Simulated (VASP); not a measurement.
Input of a VASP 6.6.1 run:

INCAR

```
SYSTEM = BiTe
PREC = Accurate
ENCUT = 500
EDIFF = 1E-6
ISMEAR = 0
SIGMA = 0.15
LREAL = .FALSE.
LASPH = .TRUE.
NELM = 120
ALGO = Normal
ISIF = 2
LWAVE = .FALSE.
LCHARG = .TRUE.
GGA = PE
LELF = .TRUE.
LVHAR = .TRUE.
NBANDS = 18
GGA_COMPAT = .FALSE.
```

File KPOINTS:

```
Automatic mesh
0
G
  12 12 12
  0 0 0
```

Contents of POSCAR:

```
BiTe
1.0
    0.0000000000      3.2511939987      3.0236104188
    3.2511939987      0.0000000000      3.0236104188
    3.2511939987      3.2511939987      0.0000000000
Bi Te
1 1
Direct
    0.0101695256      0.0101695256     -0.0101695256
    0.4833445805      0.4833445805      0.5166554195
```

Potentials or basis: VASP PAW PBE potentials, release 64 (Bi_d, Te).

Run with:

```bash
$ cat potpaw_PBE.64/Bi_d/POTCAR potpaw_PBE.64/Te/POTCAR > POTCAR
$ mpirun -np 1 vasp_std > vasp.out
```

Task: Predict the pressure.

Result: 5.4 GPa.

Task: Predict the band gap on the k mesh.

Result: Zero (an odd number of electrons rules out a gap without spin polarisation).

Task: What does it give for the largest force?

Result: 0.862 eV/Å.

Stress tensor (GPa, compression positive):
```
 2.25  0.00  0.00
 0.00  2.25  0.00
 0.00  0.00 11.72
```

Caveat: the stress differs along the axes, from 2 to 12 GPa; spin-orbit coupling is left out, which moves the levels of the heavy elements; an odd number of electrons without spin polarisation forces a metal; a magnetic or distorted state may lie lower.

Run time: the PBE single point behind this (2 atoms in its input) took 2.7 min on one MPI rank of Intel Xeon (Emerald Rapids). The host was shared with other jobs.
